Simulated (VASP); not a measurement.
# InPd (Pmm2) in VASP: notebook

The runs below take InPd through single point, with PBE.

Everything below comes from runs of VASP 6.6.1. Logs are shortened: lines on timing, memory, paths and dates and some standing lists are left out, and cuts for length are marked.

### Step 1. The cell of the first run

Symmetry: Pmm2, No. 25, orthorhombic system. Conventional cell: a = 3.190 Å, b = 3.537 Å, c = 3.190 Å, α = 90.00°, β = 90.00°, γ = 90.00°. Within 3.7 Å of In (site symmetry mm2) lie 8 Pd at 2.81 to 2.93 Å and 6 In at 3.19 to 3.54 Å. Pd (site symmetry mm2) has 8 In at 2.81 to 2.93 Å and 6 Pd at 3.19 to 3.54 Å within 3.7 Å.

### Step 2. Single point, PBE (atoms displaced along a vibrational mode, the cell strained)

Input file INCAR:

```
SYSTEM = InPd
ALGO = Fast ; EDIFF = 1E-6
ENCUT = 520 ; GGA = PE
ISIF = 2 ; ISMEAR = 0
LASPH = .TRUE. ; LCHARG = .FALSE.
LREAL = .FALSE. ; LWAVE = .FALSE.
NBANDS = 18 ; NELM = 60
PREC = Accurate ; SIGMA = 0.15
```

Input file KPOINTS:

```
k-points
0
G
  14 14 14
  0 0 0
```

Input file POSCAR:

```
InPd
1.0
    3.1895793701      0.0000000000      0.0000000000
    0.0000000000      3.1895793701      0.0000000000
    0.0000000000      0.0000000000      3.5366320477
In Pd
1 1
Direct
   -0.0161521247      0.0000000000      0.0000000000
    0.5174267493      0.5000000000      0.5000000000
```

Potentials or basis: VASP PAW PBE potentials, release 64 (In_d, Pd).

Command:

```
> cat potpaw_PBE.64/In_d/POTCAR potpaw_PBE.64/Pd/POTCAR > POTCAR
> mpirun -np 1 vasp_std > vasp.out
```

OUTCAR:

```text
SYSTEM = InPd
   EDIFF = 1E-6
   ENCUT = 520
   GGA = PE
   ISIF = 2
   ISMEAR = 0
   LASPH = .TRUE.
   LREAL = .FALSE.
   NELM = 60
   PREC = Accurate

 ion  position               nearest neighbor table
   1  0.984  0.000  0.000-   2 2.81   2 2.81   2 2.81   2 2.81   2 2.93   2 2.93   2 2.93   2 2.93

   2  0.517  0.500  0.500-   1 2.81   1 2.81   1 2.81   1 2.81   1 2.93   1 2.93   1 2.93   1 2.93

  LATTYP: Found a simple tetragonal cell.
 ALAT       =     3.1895793701
 C/A-ratio  =     1.1088082902

  Lattice vectors:

 A1 = (   3.1895793701,   0.0000000000,   0.0000000000)
 A2 = (   0.0000000000,   3.1895793701,   0.0000000000)
 A3 = (   0.0000000000,   0.0000000000,   3.5366320477)

Analysis of symmetry for initial positions (statically):
=====================================================================
 Subroutine PRICEL returns:
 Original cell was already a primitive cell.

 Routine SETGRP: Setting up the symmetry group for a
 simple tetragonal supercell.

 Subroutine GETGRP returns: Found  4 space group operations
 (whereof  4 operations were pure point group operations)
 out of a pool of 16 trial point group operations.

The static configuration has the point symmetry C_2v.

Analysis of symmetry for dynamics (positions and initial velocities):
=====================================================================
 Subroutine PRICEL returns:
 Original cell was already a primitive cell.

 Routine SETGRP: Setting up the symmetry group for a
 simple tetragonal supercell.

 Subroutine GETGRP returns: Found  4 space group operations
 (whereof  4 operations were pure point group operations)
 out of a pool of 16 trial point group operations.

The dynamic configuration has the point symmetry C_2v.

 Subroutine INISYM returns: Found  4 space group operations
 (whereof  4 operations are pure point group operations),
 and found     1 'primitive' translations

----------------------------------------------------------------------------------------

                                     Primitive cell

  volume of cell :      35.9796

  direct lattice vectors                    reciprocal lattice vectors
     3.189579370  0.000000000  0.000000000     0.313520964  0.000000000  0.000000000
     0.000000000  3.189579370  0.000000000     0.000000000  0.313520964  0.000000000
     0.000000000  0.000000000  3.536632048     0.000000000  0.000000000  0.282754888

  length of vectors
     3.189579370  3.189579370  3.536632048     0.313520964  0.313520964  0.282754888

  position of ions in fractional coordinates (direct lattice)
     0.983847875  0.000000000  0.000000000
     0.517426749  0.500000000  0.500000000

  ion indices of the primitive-cell ions
   primitive index   ion index
                 1           1
                 2           2

----------------------------------------------------------------------------------------

 KPOINTS: k-points

Automatic generation of k-mesh.
 Grid dimensions read from file:
 generate k-points for:   14   14   14

 Generating k-lattice:

  Cartesian coordinates                     Fractional coordinates (reciprocal lattice)
     0.022394355  0.000000000  0.000000000     0.071428571  0.000000000  0.000000000
     0.000000000  0.022394355  0.000000000     0.000000000  0.071428571  0.000000000
     0.000000000  0.000000000  0.020196778     0.000000000  0.000000000  0.071428571

  Length of vectors
     0.022394355  0.022394355  0.020196778

  Shift w.r.t. Gamma in fractional coordinates (k-lattice)
     0.000000000  0.000000000  0.000000000

 Subroutine IBZKPT returns following result:
 ===========================================

 Found    512 irreducible k-points:

 Following reciprocal coordinates:
            Coordinates               Weight
  0.000000  0.000000  0.000000      1.000000
  0.071429  0.000000  0.000000      2.000000
  0.000000  0.071429  0.000000      2.000000
  0.142857  0.000000  0.000000      2.000000
  0.000000  0.142857  0.000000      2.000000
  0.214286  0.000000  0.000000      2.000000
[... 16 lines left out ...]
  0.357143  0.071429  0.000000      4.000000
 -0.071429  0.357143  0.000000      4.000000
 [... further k-points ...]
   k-points           NKPTS =    512   k-points in BZ     NKDIM =    512   number of bands    NBANDS=     18
   number of dos      NEDOS =    301   number of ions     NIONS =      2
   total plane-waves  NPLWV =  16128
   dimension x,y,z NGX =    24 NGY =   24 NGZ =   28
   dimension x,y,z NGXF=    48 NGYF=   48 NGZF=   56
   ions per type =               1   1
   NGX,Y,Z   is equivalent  to a cutoff of  12.51, 12.51, 13.16 a.u.
   NGXF,Y,Z  is equivalent  to a cutoff of  25.02, 25.02, 26.32 a.u.
 SYSTEM =  InPd
   PREC   = accura    normal or accurate (medium, high low for compatibility)
   ISTART =      0    job   : 0-new  1-cont  2-samecut
   ICHARG =      2    charge: 1-file 2-atom 10-const
   ISPIN  =      1    spin polarized calculation?
   LNONCOLLINEAR =      F non collinear calculations
   LSORBIT =      F    spin-orbit coupling
   LASPH  =      T    aspherical Exc in radial PAW
   ENCUT  =  520.0 eV  38.22 Ry    6.18 a.u.   5.93  5.93  6.58*2*pi/ulx,y,z
   NELM   =     60;   NELMIN=  2; NELMDL= -5     # of ELM steps
   EDIFF  = 0.1E-05   stopping-criterion for ELM
   LREAL  =      F    real-space projection
   EDIFFG = 0.1E-04   stopping-criterion for IOM
   NSW    =      0    number of steps for IOM
   IBRION =     -1    ionic relax: 0-MD 1-quasi-New 2-CG
   NFREE  =      0    steps in history (QN), initial steepest desc. (CG)
   ISIF   =      2    stress and relaxation
   ISYM   =      2    0-nonsym 1-usesym 2-fastsym
   POTIM  = 0.5000    time-step for ionic-motion
   TEBEG  =    0.0;   TEEND  =   0.0 temperature during run
   PSTRESS=    0.0 pullay stress
   NELECT =      23.0000    total number of electrons
   NUPDOWN=      -1.0000    fix difference up-down
   EMIN   =  10.00;   EMAX   =-10.00  energy-range for DOS
   EFERMI =   0.00;   METHOD = LEGACY
   ISMEAR =     0;   SIGMA  =   0.15  broadening in eV -4-tet -1-fermi 0-gaus
   EFERMI_NEDOS =   21; number of points for ismear=-14 and -15
   IALGO  =     68    algorithm
   IMIX   =      4    mixing-type and parameters
     AMIX     =   0.40;   BMIX     =  1.00
     AMIX_MAG =   1.60;   BMIX_MAG =  1.00
  volume/ion in A,a.u.               =      17.99       121.40
  Fermi-wavevector in a.u.,A,eV,Ry     =   1.410258  2.665001 27.059639  1.988827
  Thomas-Fermi vector in A             =   2.532230
   LORBIT       =      0    0 simple, 1 ext, 2 COOP (PROOUT), +10 PAW based schemes
   GGA     = PE    functional components
   LHFCALC =     F    Hartree Fock is set to
   AEXX    =    0.0000 exact exchange contribution
   IVDW    =     0    specifies the selected vdW correction
   LEPSILON=     F    determine dielectric tensor
   LRPA    =     F    only Hartree local field effects (RPA)
 non-spin polarized calculation
 RMM-DIIS sequential band-by-band and
 Gauss-broadening in eV      SIGMA  =   0.15
  energy-cutoff  :      520.00
  volume of cell :       35.98
 maximum number of plane-waves:       996
   NGX = 11   NGY = 11   NGZ = 13

 number of electron      23.0000001 magnetization

 Free energy of the ion-electron system (eV)
  ---------------------------------------------------
  ext. energy  EPLUGINS =         0.00000000
  ---------------------------------------------------
  free energy    TOTEN  =        -8.71296519 eV

  energy without entropy =       -8.70347191  energy(sigma->0) =       -8.70821855

 E-fermi :  10.1172     XC(G=0): -12.0764

 val. band max:       10.1139980434   @ k =   0.5000   0.5000   0.4286
 cond. band min:      10.1172907036   @ k =   0.5000   0.4286   0.5000
 fundamental gap:      0.0032926602
 Fermi energy:        10.1172055100

 k-point     1 :       0.0000    0.0000    0.0000
  band No.  band energies     occupation
      1      -4.9128      2.00000
      2      -4.7820      2.00000
      3      -4.4596      2.00000
      4      -4.4570      2.00000
      5      -4.4063      2.00000
      6       0.2232      2.00000
[... 10 lines left out ...]
     17      21.1253      0.00000
     18      25.0731      0.00000

 k-point     2 :       0.0714    0.0000    0.0000
  band No.  band energies     occupation
      1      -4.8979      2.00000
      2      -4.7731      2.00000
      3      -4.4646      2.00000
      4      -4.4578      2.00000
      5      -4.4134      2.00000
      6       0.3072      2.00000
[... 10 lines left out ...]
     17      21.7684      0.00000
     18      25.0906      0.00000

 k-point     3 :       0.0000    0.0714    0.0000
  band No.  band energies     occupation
      1      -4.8978      2.00000
      2      -4.7731      2.00000
      3      -4.4672      2.00000
      4      -4.4553      2.00000
      5      -4.4134      2.00000
      6       0.3074      2.00000
[... 10 lines left out ...]
     17      21.8406      0.00000
     18      25.0830      0.00000

 k-point     4 :       0.1429    0.0000    0.0000
  band No.  band energies     occupation
      1      -4.8626      2.00000
      2      -4.7418      2.00000
      3      -4.4860      2.00000
      4      -4.4528      2.00000
      5      -4.4332      2.00000
      6       0.5592      2.00000
[... 375 lines left out ...]
      4      -4.5055      2.00000
      5      -4.4455      2.00000
      6       1.6401      2.00000
[... 10 lines left out ...]
     17      23.0508      0.00000
     18      23.5643      0.00000

 k-point    23 :       0.3571    0.0714    0.0000
  band No.  band energies     occupation
      1      -4.7661      2.00000
      2      -4.5815      2.00000
      3      -4.5349      2.00000
      4      -4.5171      2.00000
      5      -4.4403      2.00000
      6       2.3653      2.00000
[... 10 lines left out ...]
     17      21.6501      0.00000
     18      22.3003      0.00000

 k-point    24 :      -0.0714    0.3571    0.0000
  band No.  band energies     occupation
      1      -4.7671      2.00000
      2      -4.5834      2.00000
      3      -4.5362      2.00000
      4      -4.5150      2.00000
      5      -4.4395      2.00000
      6       2.3702      2.00000
[... 10 lines left out ...]
     17      21.6339      0.00000
     18      22.2813      0.00000

 [... further k-points ...]
[... 5 lines left out ...]
  --------------------------------------------------------------------------------------
  -------------------------------------------------------------------------------------
  Total        0.3550754      0.4291241     -0.1018502      0.0000000      0.0000000      0.0000000
  in kB       15.8115514     19.1089480     -4.5354031      0.0000000      0.0000000      0.0000000
  external PRESSURE =      10.1283654 kB  Pullay stress =       0.0000000 kB

 VOLUME and BASIS-vectors are now :
 -----------------------------------------------------------------------------
  energy-cutoff  :      520.00
  volume of cell :       35.98
      direct lattice vectors                 reciprocal lattice vectors
     3.189579370  0.000000000  0.000000000     0.313520964  0.000000000  0.000000000
     0.000000000  3.189579370  0.000000000     0.000000000  0.313520964  0.000000000
     0.000000000  0.000000000  3.536632048     0.000000000  0.000000000  0.282754888

 POSITION                                       TOTAL-FORCE (eV/Angst)
 -----------------------------------------------------------------------------------
      3.13806      0.00000      0.00000         0.345402      0.000000      0.000000
      1.65037      1.59479      1.76832        -0.345402      0.000000      0.000000
 -----------------------------------------------------------------------------------
    total drift:                               -0.001634      0.000000      0.000002

  FREE ENERGIE OF THE ION-ELECTRON SYSTEM (eV)
  ---------------------------------------------------
  free  energy   TOTEN  =        -8.7129651944 eV

  energy  without entropy=       -8.7034719118  energy(sigma->0) =       -8.70821855
```

Run time: 2.7 min. Hardware: 1 thread of Intel Xeon Platinum 8259CL at 2.50GHz (Skylake/Cascade Lake), shared host; peak memory 0.43 GiB.

What came out:

```
Free energy            : -8.7130 eV
Pressure               : 1.0 GPa
Largest force          : 0.345 eV/Å
Band gap on the k mesh : zero (an odd number of electrons rules out a gap without spin polarisation)
```

Forces in eV/Å, atoms in the order of the input:
```
In   0.345  0.000  0.000
Pd  -0.345  0.000  0.000
```

Caveat: the cell differs from its parent crystal (atoms displaced along a vibrational mode, the cell strained); spin-orbit coupling is left out, which moves the levels of the heavy elements.

### Step 3. Single point, PBE (atoms displaced along a vibrational mode, the cell strained)

Input file INCAR:

```
SYSTEM = InPd
PREC = Accurate ; ENCUT = 520
EDIFF = 1E-7 ; ISMEAR = 0
SIGMA = 0.15 ; LREAL = .FALSE.
LASPH = .TRUE. ; NELM = 80
ALGO = Fast ; ISIF = 2
LWAVE = .FALSE. ; LCHARG = .TRUE.
GGA = PE ; LELF = .TRUE.
LVHAR = .TRUE. ; NBANDS = 18
```

Input file KPOINTS:

```
Automatic mesh
0
G
  14 14 14
  0 0 0
```

Input file POSCAR:

```
InPd
1.0
    3.4209478219      0.0000000000      0.0000000000
    0.0000000000      3.4209478219      0.0000000000
    0.0000000000      0.0000000000      3.0738951443
In Pd
1 1
Direct
   -0.0053840416      0.0000000000      0.0000000000
    0.5058089164      0.5000000000      0.5000000000
```

Potentials or basis: VASP PAW PBE potentials, release 64 (In_d, Pd).

Command:

```
> cat potpaw_PBE.64/In_d/POTCAR potpaw_PBE.64/Pd/POTCAR > POTCAR
> mpirun -np 1 vasp_std > vasp.out
```

Run time: 3.7 min. Hardware: 1 thread of Oxide Virtual Turin-like, shared host; peak memory 0.41 GiB.

Results (log left out):

| Property | Result |
| --- | --- |
| Free energy | -8.7186 eV |
| Pressure | 0.8 GPa |
| Largest force | 0.144 eV/Å |
| Band gap on the k mesh | zero (an odd number of electrons rules out a gap without spin polarisation) |

Forces on the atoms (eV/Å):
```
In   0.144  0.000  0.000
Pd  -0.144  0.000  0.000
```

Stress tensor (GPa, compression positive):
```
-0.64  0.00  0.00
 0.00 -0.58  0.00
 0.00  0.00  3.62
```

Levels at points of the mesh, in eV from the Fermi level:
```
           k point  band 10  band 11  band 12  band 13  band 14  band 15
(0.00, 0.00, 0.00)    -2.12    -2.12     3.19     3.19     6.24     8.11
(0.50, 0.00, 0.00)    -2.75    -2.17    -1.47     8.21     8.92     9.36
(0.00, 0.50, 0.00)    -2.75    -2.17    -1.47     8.16     8.98     9.34
(0.50, 0.50, 0.00)    -2.39    -2.39    -1.91     0.87     1.66    10.85
(0.00, 0.00, 0.50)    -3.39    -2.47    -0.44     9.08     9.15     9.55
(0.50, 0.00, 0.50)    -2.35    -1.77    -1.61     1.46     2.84     8.64
(0.00, 0.50, 0.50)    -2.35    -1.76    -1.61     1.46     2.84     8.64
(0.50, 0.50, 0.50)    -1.48    -0.12     3.38     3.71     3.80     3.83
```

Caveat: the cell differs from its parent crystal (atoms displaced along a vibrational mode, the cell strained); spin-orbit coupling is left out, which moves the levels of the heavy elements.
